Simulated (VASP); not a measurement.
Input of a VASP 6.6.1 run:

File INCAR:

```
PREC     = Accurate       # precision mode
ENCUT    = 520            # plane-wave cutoff, eV
EDIFF    = 1E-7           # SCF threshold, eV
ISMEAR   = 0              # smearing method
SIGMA    = 0.1            # smearing width, eV
LREAL    = False          # projectors in reciprocal space
LASPH    = True           # aspherical terms in the spheres
NELM     = 80             # most SCF steps
ALGO     = Fast           # electronic algorithm
ISIF     = 2              # what is computed and relaxed
LWAVE    = False          # write WAVECAR
LCHARG   = False          # write CHGCAR
GGA      = PE             # functional
NBANDS   = 32             # bands
```

KPOINTS

```
Automatic mesh
0
Gamma
  4 4 4
```

File POSCAR:

```
Si2Bi
1.0
    4.4807133400     -2.5413660200      0.0000000000
    4.4807133400      2.5413660200      0.0000000000
    0.0000000000      0.0000000000      4.7168947500
Si Bi
4 2
Direct
    0.4756610700      0.8463439300      0.7500000000
    0.1536560700      0.5243389300      0.7500000000
    0.8463439300      0.4756610700      0.2500000000
    0.5243389300      0.1536560700      0.2500000000
    0.8224675700      0.1775324300      0.7500000000
    0.1775324300      0.8224675700      0.2500000000
```

Potentials or basis: VASP PAW PBE potentials, release 64 (Si, Bi_d).

The run is started by

```sh
$ cat potpaw_PBE.64/Si/POTCAR potpaw_PBE.64/Bi_d/POTCAR > POTCAR
$ mpirun -np 1 vasp_std > vasp.out
```

(1) Estimate the largest force.

(2) What does it give for the band gap on the k mesh?

(3) Estimate the pressure.

Answers

(1) 1.875 eV/Å.

(2) zero (bands 23 and 24 overlap by 5.05 eV).

(3) 19.4 GPa.

Caveat: the stress differs along the axes, from 15 to 23 GPa; spin-orbit coupling is left out, which moves the levels of the heavy elements; forces of over 1 eV/Å act on the atoms, so gaps and moduli don't describe the material at rest.

Time and hardware: the PBE single point behind this (6 atoms in its input) took 2.1 min of wall time on one MPI rank of virtual AMD Turin. The host was shared with other jobs, which can slow a run.
